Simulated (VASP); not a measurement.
# TiB2 in VASP: a series of runs

Runs on TiB2. Level: LDA. Tasks: single point.

All numbers are computed with VASP 6.6.1; they aren't measurements. Logs are shortened: lines on timing, memory, paths and dates and some standing lists are left out, and cuts for length are marked.

## (1) The cell of the first run

Symmetry: P6/mmm, No. 191, hexagonal system. Conventional cell: a = 3.029 Å, b = 3.029 Å, c = 3.228 Å, α = 90.00°, β = 90.00°, γ = 120.00°. Within 3.1 Å of Ti (site symmetry 6/mmm) lie 12 B at 2.38 Å and 6 Ti at 3.03 Å. Within 2.4 Å of B (site symmetry -6m2) lie 3 B at 1.75 Å and 6 Ti at 2.38 Å.

## (2) Single point, LDA

Contents of INCAR:

```
PREC     = Accurate       # precision mode
ENCUT    = 500            # plane-wave cutoff, eV
EDIFF    = 1E-6           # SCF threshold, eV
ISMEAR   = 0              # smearing method
SIGMA    = 0.05           # smearing width, eV
LREAL    = False          # projectors in reciprocal space
LASPH    = True           # aspherical terms in the spheres
NELM     = 120            # most SCF steps
ALGO     = Normal         # electronic algorithm
ISIF     = 2              # what is computed and relaxed
LWAVE    = False          # write WAVECAR
LCHARG   = False          # write CHGCAR
GGA      = CA             # functional
NBANDS   = 16             # bands
GGA_COMPAT= False
```

Contents of KPOINTS:

```
regular mesh
0
Gamma
  12 12 10
```

Contents of POSCAR:

```
TiB2
1.0
    3.0292000000      0.0000000000      0.0000000000
   -1.5146000000      2.6233641531      0.0000000000
    0.0000000000      0.0000000000      3.2284000000
Ti B
1 2
Direct
    0.0000000000      0.0000000000      0.0000000000
    0.6666666667      0.3333333333      0.5000000000
    0.3333333333      0.6666666667      0.5000000000
```

Potentials or basis: VASP PAW LDA potentials, release 64 (Ti_sv, B).

The run is started by

```sh
$ cat potpaw_LDA.64/Ti_sv/POTCAR potpaw_LDA.64/B/POTCAR > POTCAR
$ mpirun -np 1 vasp_std > vasp.out
```

OUTCAR:

```text
PREC = Accurate
   ENCUT = 500
   EDIFF = 1E-6
   ISMEAR = 0
   LREAL = False
   LASPH = True
   NELM = 120
   ISIF = 2
   GGA = CA

 ion  position               nearest neighbor table
   1  0.000  0.000  0.000-   2 2.38   3 2.38   2 2.38   3 2.38   3 2.38   3 2.38   2 2.38   2 2.38
                             2 2.38   2 2.38   3 2.38   3 2.38
   2  0.667  0.333  0.500-   3 1.75   3 1.75   3 1.75   1 2.38   1 2.38   1 2.38   1 2.38   1 2.38
                             1 2.38
   3  0.333  0.667  0.500-   2 1.75   2 1.75   2 1.75   1 2.38   1 2.38   1 2.38   1 2.38   1 2.38
                             1 2.38

  LATTYP: Found a hexagonal cell.
 ALAT       =     3.0292000000
 C/A-ratio  =     1.0657599366

  Lattice vectors:

 A1 = (   3.0292000000,   0.0000000000,   0.0000000000)
 A2 = (  -1.5146000000,   2.6233641531,   0.0000000000)
 A3 = (   0.0000000000,   0.0000000000,   3.2284000000)

Analysis of symmetry for initial positions (statically):
=====================================================================
 Subroutine PRICEL returns:
 Original cell was already a primitive cell.

 Routine SETGRP: Setting up the symmetry group for a
 hexagonal supercell.

 Subroutine GETGRP returns: Found 24 space group operations
 (whereof 24 operations were pure point group operations)
 out of a pool of 24 trial point group operations.

The static configuration has the point symmetry D_6h.

Analysis of symmetry for dynamics (positions and initial velocities):
=====================================================================
 Subroutine PRICEL returns:
 Original cell was already a primitive cell.

 Routine SETGRP: Setting up the symmetry group for a
 hexagonal supercell.

 Subroutine GETGRP returns: Found 24 space group operations
 (whereof 24 operations were pure point group operations)
 out of a pool of 24 trial point group operations.

The dynamic configuration has the point symmetry D_6h.

 Subroutine INISYM returns: Found 24 space group operations
 (whereof 24 operations are pure point group operations),
 and found     1 'primitive' translations

----------------------------------------------------------------------------------------

                                     Primitive cell

  volume of cell :      25.6551

  direct lattice vectors                    reciprocal lattice vectors
     3.029200000  0.000000000  0.000000000     0.330120164  0.190594965  0.000000000
    -1.514600000  2.623364153  0.000000000     0.000000000  0.381189931  0.000000000
     0.000000000  0.000000000  3.228400000     0.000000000  0.000000000  0.309750960

  length of vectors
     3.029200000  3.029200000  3.228400000     0.381189931  0.381189931  0.309750960

  position of ions in fractional coordinates (direct lattice)
     0.000000000  0.000000000  0.000000000
     0.666666667  0.333333333  0.500000000
     0.333333333  0.666666667  0.500000000

  ion indices of the primitive-cell ions
   primitive index   ion index
                 1           1
                 2           2
                 3           3

----------------------------------------------------------------------------------------

 KPOINTS: regular mesh

Automatic generation of k-mesh.
 Grid dimensions read from file:
 generate k-points for:   12   12   10

 Generating k-lattice:

  Cartesian coordinates                     Fractional coordinates (reciprocal lattice)
     0.027510014  0.015882914  0.000000000     0.083333333  0.000000000  0.000000000
     0.000000000  0.031765828  0.000000000     0.000000000  0.083333333  0.000000000
     0.000000000  0.000000000  0.030975096     0.000000000  0.000000000  0.100000000

  Length of vectors
     0.031765828  0.031765828  0.030975096

  Shift w.r.t. Gamma in fractional coordinates (k-lattice)
     0.000000000  0.000000000  0.000000000

 Subroutine IBZKPT returns following result:
 ===========================================

 Found    114 irreducible k-points:

 Following reciprocal coordinates:
            Coordinates               Weight
  0.000000  0.000000  0.000000      1.000000
  0.083333 -0.000000  0.000000      6.000000
  0.166667 -0.000000  0.000000      6.000000
  0.250000 -0.000000  0.000000      6.000000
  0.333333 -0.000000  0.000000      6.000000
  0.416667 -0.000000  0.000000      6.000000
[... 16 lines left out ...]
  0.250000 -0.000000  0.100000     12.000000
  0.333333 -0.000000  0.100000     12.000000
 [... further k-points ...]
   k-points           NKPTS =    114   k-points in BZ     NKDIM =    114   number of bands    NBANDS=     16
   number of dos      NEDOS =    301   number of ions     NIONS =      3
   total plane-waves  NPLWV =  13824
   dimension x,y,z NGX =    24 NGY =   24 NGZ =   24
   dimension x,y,z NGXF=    48 NGYF=   48 NGZF=   48
   ions per type =               1   2
   NGX,Y,Z   is equivalent  to a cutoff of  13.17, 13.17, 12.36 a.u.
   NGXF,Y,Z  is equivalent  to a cutoff of  26.34, 26.34, 24.72 a.u.
 SYSTEM =  unknown system
   PREC   = accura    normal or accurate (medium, high low for compatibility)
   ISTART =      0    job   : 0-new  1-cont  2-samecut
   ICHARG =      2    charge: 1-file 2-atom 10-const
   ISPIN  =      1    spin polarized calculation?
   LNONCOLLINEAR =      F non collinear calculations
   LSORBIT =      F    spin-orbit coupling
   LASPH  =      T    aspherical Exc in radial PAW
   ENCUT  =  500.0 eV  36.75 Ry    6.06 a.u.   5.52  5.52  5.89*2*pi/ulx,y,z
   NELM   =    120;   NELMIN=  2; NELMDL= -5     # of ELM steps
   EDIFF  = 0.1E-05   stopping-criterion for ELM
   LREAL  =      F    real-space projection
   EDIFFG = 0.1E-04   stopping-criterion for IOM
   NSW    =      0    number of steps for IOM
   IBRION =     -1    ionic relax: 0-MD 1-quasi-New 2-CG
   NFREE  =      0    steps in history (QN), initial steepest desc. (CG)
   ISIF   =      2    stress and relaxation
   ISYM   =      2    0-nonsym 1-usesym 2-fastsym
   POTIM  = 0.5000    time-step for ionic-motion
   TEBEG  =    0.0;   TEEND  =   0.0 temperature during run
   PSTRESS=    0.0 pullay stress
   NELECT =      18.0000    total number of electrons
   NUPDOWN=      -1.0000    fix difference up-down
   EMIN   =  10.00;   EMAX   =-10.00  energy-range for DOS
   EFERMI =   0.00;   METHOD = LEGACY
   ISMEAR =     0;   SIGMA  =   0.05  broadening in eV -4-tet -1-fermi 0-gaus
   EFERMI_NEDOS =   21; number of points for ismear=-14 and -15
   IALGO  =     38    algorithm
   IMIX   =      4    mixing-type and parameters
     AMIX     =   0.40;   BMIX     =  1.00
     AMIX_MAG =   1.60;   BMIX_MAG =  1.00
  volume/ion in A,a.u.               =       8.55        57.71
  Fermi-wavevector in a.u.,A,eV,Ry     =   1.454703  2.748990 28.792122  2.116161
  Thomas-Fermi vector in A             =   2.571823
   LORBIT       =      0    0 simple, 1 ext, 2 COOP (PROOUT), +10 PAW based schemes
   GGA     = CA    functional components
   LHFCALC =     F    Hartree Fock is set to
   AEXX    =    0.0000 exact exchange contribution
   IVDW    =     0    specifies the selected vdW correction
   LEPSILON=     F    determine dielectric tensor
   LRPA    =     F    only Hartree local field effects (RPA)
 non-spin polarized calculation
 Gauss-broadening in eV      SIGMA  =   0.05
  energy-cutoff  :      500.00
  volume of cell :       25.66
 maximum number of plane-waves:       672
 NGX is ok and might be reduce to    24

 number of electron      18.0000002 magnetization

 Free energy of the ion-electron system (eV)
  ---------------------------------------------------
  ext. energy  EPLUGINS =         0.00000000
  ---------------------------------------------------
  free energy    TOTEN  =       -26.88309204 eV

  energy without entropy =      -26.88213218  energy(sigma->0) =      -26.88261211

 E-fermi :   9.9300     XC(G=0): -12.9523

 val. band max:        9.9292805850   @ k =   0.0833  -0.0000   0.3000
 cond. band min:       9.9407323180   @ k =   0.0833  -0.0000   0.4000
 fundamental gap:      0.0114517329
 Fermi energy:         9.9300074832

 k-point     1 :       0.0000    0.0000    0.0000
  band No.  band energies     occupation
      1     -46.3230      2.00000
      2     -23.0639      2.00000
      3     -22.7421      2.00000
      4     -22.7421      2.00000
      5      -3.3733      2.00000
      6       7.3329      2.00000
[... 8 lines left out ...]
     15      15.7238      0.00000
     16      17.0270      0.00000

 k-point     2 :       0.0833   -0.0000    0.0000
  band No.  band energies     occupation
      1     -46.3192      2.00000
      2     -23.0591      2.00000
      3     -22.7709      2.00000
      4     -22.7486      2.00000
      5      -3.2404      2.00000
      6       6.9621      2.00000
[... 8 lines left out ...]
     15      16.5103      0.00000
     16      17.4327      0.00000

 k-point     3 :       0.1667   -0.0000    0.0000
  band No.  band energies     occupation
      1     -46.3086      2.00000
      2     -23.0460      2.00000
      3     -22.8491      2.00000
      4     -22.7664      2.00000
      5      -2.8496      2.00000
      6       6.0054      2.00000
[... 8 lines left out ...]
     15      18.1170      0.00000
     16      18.1253      0.00000

 k-point     4 :       0.2500   -0.0000    0.0000
  band No.  band energies     occupation
      1     -46.2942      2.00000
      2     -23.0281      2.00000
      3     -22.9544      2.00000
      4     -22.7906      2.00000
      5      -2.2222      2.00000
      6       4.7528      2.00000
[... 8 lines left out ...]
     15      17.2699      0.00000
     16      19.1760      0.00000
[... 324 lines left out ...]
 k-point    22 :       0.1667   -0.0000    0.1000
  band No.  band energies     occupation
      1     -46.3072      2.00000
      2     -23.0655      2.00000
      3     -22.8470      2.00000
      4     -22.7647      2.00000
      5      -2.7285      2.00000
      6       6.0485      2.00000
[... 8 lines left out ...]
     15      17.7720      0.00000
     16      18.2379      0.00000

 k-point    23 :       0.2500   -0.0000    0.1000
  band No.  band energies     occupation
      1     -46.2927      2.00000
      2     -23.0470      2.00000
      3     -22.9518      2.00000
      4     -22.7888      2.00000
      5      -2.1160      2.00000
      6       4.7682      2.00000
[... 8 lines left out ...]
     15      17.6179      0.00000
     16      19.6369      0.00000

 k-point    24 :       0.3333   -0.0000    0.1000
  band No.  band energies     occupation
      1     -46.2783      2.00000
      2     -23.0557      2.00000
      3     -23.0279      2.00000
      4     -22.8127      2.00000
      5      -1.3005      2.00000
      6       3.4092      2.00000
[... 8 lines left out ...]
     15      17.6881      0.00000
     16      19.4789      0.00000

 [... further k-points ...]

------------------------ aborting loop because EDIFF is reached ----------------------------------------

  FORCE on cell =-STRESS in cart. coord.  units (eV):
  Direction    XX          YY          ZZ          XY          YZ          ZX
  --------------------------------------------------------------------------------------
  -------------------------------------------------------------------------------------
  Total       -1.6431081     -1.6431081     -1.8765396      0.0000000      0.0000000      0.0000000
  in kB     -102.6131115   -102.6131115   -117.1910522      0.0000000      0.0000000      0.0000000
  external PRESSURE =    -107.4724251 kB  Pullay stress =       0.0000000 kB

 VOLUME and BASIS-vectors are now :
 -----------------------------------------------------------------------------
  energy-cutoff  :      500.00
  volume of cell :       25.66
      direct lattice vectors                 reciprocal lattice vectors
     3.029200000  0.000000000  0.000000000     0.330120164  0.190594965  0.000000000
    -1.514600000  2.623364153  0.000000000     0.000000000  0.381189931  0.000000000
     0.000000000  0.000000000  3.228400000     0.000000000  0.000000000  0.309750960

 POSITION                                       TOTAL-FORCE (eV/Angst)
 -----------------------------------------------------------------------------------
      0.00000      0.00000      0.00000        -0.000000      0.000000      0.000000
      1.51460      0.87445      1.61420        -0.000000      0.000000     -0.000000
     -0.00000      1.74891      1.61420         0.000000      0.000000      0.000000
 -----------------------------------------------------------------------------------
    total drift:                               -0.000000      0.000000      0.000000

  FREE ENERGIE OF THE ION-ELECTRON SYSTEM (eV)
  ---------------------------------------------------
  free  energy   TOTEN  =       -26.8830920441 eV

  energy  without entropy=      -26.8821321822  energy(sigma->0) =      -26.88261211
```

It took 29 s on 1 thread of Intel Xeon (Emerald Rapids), shared host; peak memory 0.16 GiB.

What came out:

- Free energy: -26.8831 eV
- Pressure: -10.7 GPa
- Band gap on the k mesh: zero (bands 9 and 10 overlap by 0.56 eV)

Stress tensor (GPa, compression positive):
```
-10.26   0.00   0.00
  0.00 -10.26   0.00
  0.00   0.00 -11.72
```

Caveat: the cell stands under tension.

(Part 1 of 2 ends here.)
